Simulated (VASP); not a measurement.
# ZrSe2 (P-3m1) in VASP: single point with PBE0

Aim: the single point of ZrSe2 with PBE0.

Everything below comes from runs of VASP 6.6.1. Logs are shortened: lines on timing, memory, paths and dates and some standing lists are left out, and cuts for length are marked.

## 1. The cell of the first run

The structure is trigonal, space group P-3m1 (No. 164). Conventional cell: a = 3.788 Å, b = 3.788 Å, c = 6.180 Å, α = 90.00°, β = 90.00°, γ = 120.00°. Within 3.5 Å of Zr (site symmetry -3m) lie 6 Se at 2.69 Å. Se (site symmetry 3m) has 3 Zr at 2.69 Å within 3.5 Å.

## 2. Single point, PBE0

Contents of POSCAR:

```
ZrSe2
1.0
    3.7881123231      0.0000000000      0.0000000000
   -1.8940561615      3.2806015042      0.0000000000
    0.0000000000      0.0000000000      6.1800627124
Zr Se
1 2
Direct
    0.0000000000      0.0000000000      0.0000000000
    0.3333333333      0.6666666667      0.2538098218
    0.6666666667      0.3333333333      0.7461901782
```

Contents of INCAR.step1:

```
SYSTEM = ZrSe2
ALGO = Normal
EDIFF = 1E-5
ENCUT = 400
GGA = PE
GGA_COMPAT = .FALSE.
ISIF = 2
ISMEAR = 0
LASPH = .TRUE.
LCHARG = .FALSE.
LREAL = .FALSE.
LWAVE = .TRUE.
NBANDS = 19
NELM = 120
PREC = Accurate
SIGMA = 0.01
```

Contents of INCAR.step2:

```
SYSTEM = ZrSe2
AEXX = 0.25
ALGO = Normal
EDIFF = 1E-6
ENCUT = 400
GGA = PE
GGA_COMPAT = .FALSE.
ISIF = 2
ISMEAR = 0
ISTART = 1
LASPH = .TRUE.
LCHARG = .FALSE.
LHFCALC = .TRUE.
LREAL = .FALSE.
LWAVE = .FALSE.
NBANDS = 19
NELM = 120
PREC = Accurate
PRECFOCK = Normal
SIGMA = 0.01
```

Contents of KPOINTS:

```
k-points
0
G
  6 6 4
  0 0 0
```

Potentials or basis: VASP PAW PBE potentials, release 64 (Zr_sv, Se).

Command:

```
$ cat potpaw_PBE.64/Zr_sv/POTCAR potpaw_PBE.64/Se/POTCAR > POTCAR
$ cp INCAR.step1 INCAR
$ mpirun -np 1 vasp_std > vasp.out
$ cp INCAR.step2 INCAR
$ mpirun -np 1 vasp_std > vasp.out
```

OUTCAR:

```text
SYSTEM = ZrSe2
   AEXX = 0.25
   EDIFF = 1E-6
   ENCUT = 400
   GGA = PE
   ISIF = 2
   ISMEAR = 0
   ISTART = 1
   LASPH = .TRUE.
   LHFCALC = .TRUE.
   LREAL = .FALSE.
   NELM = 120
   PREC = Accurate
   PRECFOCK = Normal

 ion  position               nearest neighbor table
   1  0.000  0.000  0.000-   2 2.69   3 2.69   2 2.69   3 2.69   3 2.69   2 2.69
   2  0.333  0.667  0.254-   1 2.69   1 2.69   1 2.69
   3  0.667  0.333  0.746-   1 2.69   1 2.69   1 2.69

  LATTYP: Found a hexagonal cell.
 ALAT       =     3.7881123231
 C/A-ratio  =     1.6314359727

  Lattice vectors:

 A1 = (   3.7881123231,   0.0000000000,   0.0000000000)
 A2 = (  -1.8940561615,   3.2806015042,   0.0000000000)
 A3 = (   0.0000000000,   0.0000000000,   6.1800627124)

Analysis of symmetry for initial positions (statically):
=====================================================================
 Subroutine PRICEL returns:
 Original cell was already a primitive cell.

 Routine SETGRP: Setting up the symmetry group for a
 hexagonal supercell.

 Subroutine GETGRP returns: Found 12 space group operations
 (whereof 12 operations were pure point group operations)
 out of a pool of 24 trial point group operations.

The static configuration has the point symmetry D_3d.

Analysis of symmetry for dynamics (positions and initial velocities):
=====================================================================
 Subroutine PRICEL returns:
 Original cell was already a primitive cell.

 Routine SETGRP: Setting up the symmetry group for a
 hexagonal supercell.

 Subroutine GETGRP returns: Found 12 space group operations
 (whereof 12 operations were pure point group operations)
 out of a pool of 24 trial point group operations.

The dynamic configuration has the point symmetry D_3d.

 Subroutine INISYM returns: Found 12 space group operations
 (whereof 12 operations are pure point group operations),
 and found     1 'primitive' translations

----------------------------------------------------------------------------------------
[... 93 lines left out ...]
   NELM   =    120;   NELMIN=  2; NELMDL=  0     # of ELM steps
   EDIFF  = 0.1E-05   stopping-criterion for ELM
   LREAL  =      F    real-space projection
   EDIFFG = 0.1E-04   stopping-criterion for IOM
   NSW    =      0    number of steps for IOM
   IBRION =     -1    ionic relax: 0-MD 1-quasi-New 2-CG
   NFREE  =      0    steps in history (QN), initial steepest desc. (CG)
   ISIF   =      2    stress and relaxation
   ISYM   =      3    0-nonsym 1-usesym 2-fastsym
   POTIM  = 0.5000    time-step for ionic-motion
   TEBEG  =    0.0;   TEEND  =   0.0 temperature during run
   PSTRESS=    0.0 pullay stress
   NELECT =      24.0000    total number of electrons
   NUPDOWN=      -1.0000    fix difference up-down
   EMIN   =  10.00;   EMAX   =-10.00  energy-range for DOS
   EFERMI =   0.00;   METHOD = LEGACY
   ISMEAR =     0;   SIGMA  =   0.01  broadening in eV -4-tet -1-fermi 0-gaus
   EFERMI_NEDOS =   21; number of points for ismear=-14 and -15
   IALGO  =     38    algorithm
   IMIX   =      1    mixing-type and parameters
     AMIX     =   0.40;   BMIX     =  1.00
     AMIX_MAG =   1.60;   BMIX_MAG =  1.00
  volume/ion in A,a.u.               =      25.60       172.76
  Fermi-wavevector in a.u.,A,eV,Ry     =   1.110935  2.099364 16.792007  1.234178
  Thomas-Fermi vector in A             =   2.247493
   LORBIT       =      0    0 simple, 1 ext, 2 COOP (PROOUT), +10 PAW based schemes
   GGA     = PE    functional components
   LHFCALC =     T    Hartree Fock is set to
   PRECFOCK=normal    Normal, Fast or Accurate (Low or Medium for compatibility)
   ENCUT4O =  -1.0   cutoff for four orbital integrals eV
   NKREDX  =     1    reduce k-point grid by
   NKREDY  =     1    reduce k-point grid by
   NKREDZ  =     1    reduce k-point grid by
   AEXX    =    0.2500 exact exchange contribution
   HFSCREEN=    0.0000 screening length (either q_TF or 0.3 A-1)
   HFSCREENC=   0.0000 screening length for correlation (either q_TF or 0.3 A-1)
   ENCUTFOCK=  -1.0 apply spherical cutoff to Coloumb kernel
   IVDW    =     0    specifies the selected vdW correction
   LEPSILON=     F    determine dielectric tensor
   LRPA    =     F    only Hartree local field effects (RPA)
 non-spin polarized calculation
 Gauss-broadening in eV      SIGMA  =   0.01
  energy-cutoff  :      400.00
  volume of cell :       76.80
 maximum number of plane-waves:      1406
 NGX is ok and might be reduce to    28

 number of electron      24.0000000 magnetization

 Free energy of the ion-electron system (eV)
  ---------------------------------------------------
  ext. energy  EPLUGINS =         0.00000000
  ---------------------------------------------------
  free energy    TOTEN  =       -25.39005679 eV

  energy without entropy =      -25.39005679  energy(sigma->0) =      -25.39005679

 E-fermi :   3.6547     XC(G=0):  -7.5140

 val. band max:        3.5637448000   @ k =   0.0000   0.0000   0.0000
 cond. band min:       5.1916319977   @ k =   0.5000   0.0000   0.5000
 fundamental gap:      1.6278871977
 Fermi energy:         3.6547149781

 k-point     1 :       0.0000    0.0000    0.0000
  band No.  band energies     occupation
      1     -49.6134      2.00000
      2     -26.2536      2.00000
      3     -26.1177      2.00000
      4     -26.1177      2.00000
      5     -11.0748      2.00000
      6      -9.6361      2.00000
[... 505 lines left out ...]
      6      -9.6944      2.00000
[... 11 lines left out ...]
     18      12.7449      0.00000
     19      12.7449      0.00000

------------------------ aborting loop because EDIFF is reached ----------------------------------------

  FORCE on cell =-STRESS in cart. coord.  units (eV):
  Direction    XX          YY          ZZ          XY          YZ          ZX
  --------------------------------------------------------------------------------------
  -------------------------------------------------------------------------------------
  Total       -0.0109954     -0.0109954      0.2159107     -0.0000000      0.0000000      0.0000000
  in kB       -0.2293778     -0.2293778      4.5041772     -0.0000000      0.0000000      0.0000000
  external PRESSURE =       1.3484739 kB  Pullay stress =       0.0000000 kB

 VOLUME and BASIS-vectors are now :
 -----------------------------------------------------------------------------
  energy-cutoff  :      400.00
  volume of cell :       76.80
      direct lattice vectors                 reciprocal lattice vectors
     3.788112323  0.000000000  0.000000000     0.263983725  0.152411074  0.000000000
    -1.894056162  3.280601504  0.000000000     0.000000000  0.304822149  0.000000000
     0.000000000  0.000000000  6.180062712     0.000000000  0.000000000  0.161810656

 POSITION                                       TOTAL-FORCE (eV/Angst)
 -----------------------------------------------------------------------------------
      0.00000      0.00000      0.00000         0.000000      0.000000      0.000000
     -0.00000      2.18707      1.56856        -0.000000      0.000000     -0.145402
      1.89406      1.09353      4.61150         0.000000      0.000000      0.145402
 -----------------------------------------------------------------------------------
    total drift:                               -0.000000     -0.000000      0.000000

  FREE ENERGIE OF THE ION-ELECTRON SYSTEM (eV)
  ---------------------------------------------------
  free  energy   TOTEN  =       -25.3900567859 eV

  energy  without entropy=      -25.3900567859  energy(sigma->0) =      -25.39005679
```

OUTCAR.step1:

```text
SYSTEM = ZrSe2
   EDIFF = 1E-5
   ENCUT = 400
   GGA = PE
   ISIF = 2
[... 753 lines left out ...]
      0.00000      0.00000      0.00000        -0.000000      0.000000      0.000000
     -0.00000      2.18707      1.56856        -0.000000      0.000000      0.121012
      1.89406      1.09353      4.61150         0.000000     -0.000000     -0.121012
 -----------------------------------------------------------------------------------
    total drift:                                0.000000     -0.000000      0.000000

  FREE ENERGIE OF THE ION-ELECTRON SYSTEM (eV)
  ---------------------------------------------------
  free  energy   TOTEN  =       -19.5535117653 eV

  energy  without entropy=      -19.5535117653  energy(sigma->0) =      -19.55351177
```

OSZICAR.step1:

```text
N       E                     dE             d eps       ncg     rms          rms(c)
DAV:   1     0.143263529311E+03    0.14326E+03   -0.10138E+04   912   0.941E+02
DAV:   2    -0.131236139914E+02   -0.15639E+03   -0.15244E+03  1202   0.245E+02
DAV:   3    -0.209739357727E+02   -0.78503E+01   -0.78068E+01  1444   0.497E+01
DAV:   4    -0.211765257354E+02   -0.20259E+00   -0.20214E+00  1267   0.675E+00
DAV:   5    -0.211800319838E+02   -0.35062E-02   -0.35050E-02  1274   0.833E-01    0.130E+01
DAV:   6    -0.196111828631E+02    0.15688E+01   -0.50425E+00   974   0.121E+01    0.519E+00
DAV:   7    -0.195533807839E+02    0.57802E-01   -0.41279E-01  1045   0.347E+00    0.262E+00
DAV:   8    -0.195523309194E+02    0.10499E-02   -0.86895E-02  1118   0.169E+00    0.477E-01
DAV:   9    -0.195532419946E+02   -0.91108E-03   -0.10149E-02  1047   0.663E-01    0.248E-01
DAV:  10    -0.195535215012E+02   -0.27951E-03   -0.88776E-04  1136   0.224E-01    0.971E-02
DAV:  11    -0.195535005553E+02    0.20946E-04   -0.38302E-05  1128   0.399E-02    0.287E-02
DAV:  12    -0.195535114183E+02   -0.10863E-04   -0.30373E-05   994   0.305E-02    0.104E-02
DAV:  13    -0.195535117653E+02   -0.34699E-06   -0.54120E-07   591   0.386E-03
   1 F= -.19553512E+02 E0= -.19553512E+02  d E =-.243877E-30
```

It took 1.7 h on 1 thread of Oxide Virtual Turin-like, shared host; peak memory 0.18 GiB.

What came out:

```yaml
Free_energy: -25.3901 eV
Pressure: 0.1 GPa
Largest_force: 0.145 eV/Å
Band_gap_on_the_k_mesh: 1.63 eV (least direct gap 2.47 eV)
```

Forces in eV/Å, atoms in the order of the input:
```
Zr   0.000  0.000  0.000
Se   0.000  0.000 -0.145
Se   0.000  0.000  0.145
```

Caveat: the PAW data sets were made with another functional, which shifts forces and pressure a little; this functional lacks dispersion, which binds layers or chains, so the pressure and a relaxed spacing across them are unreliable. A k mesh can miss the band edges.
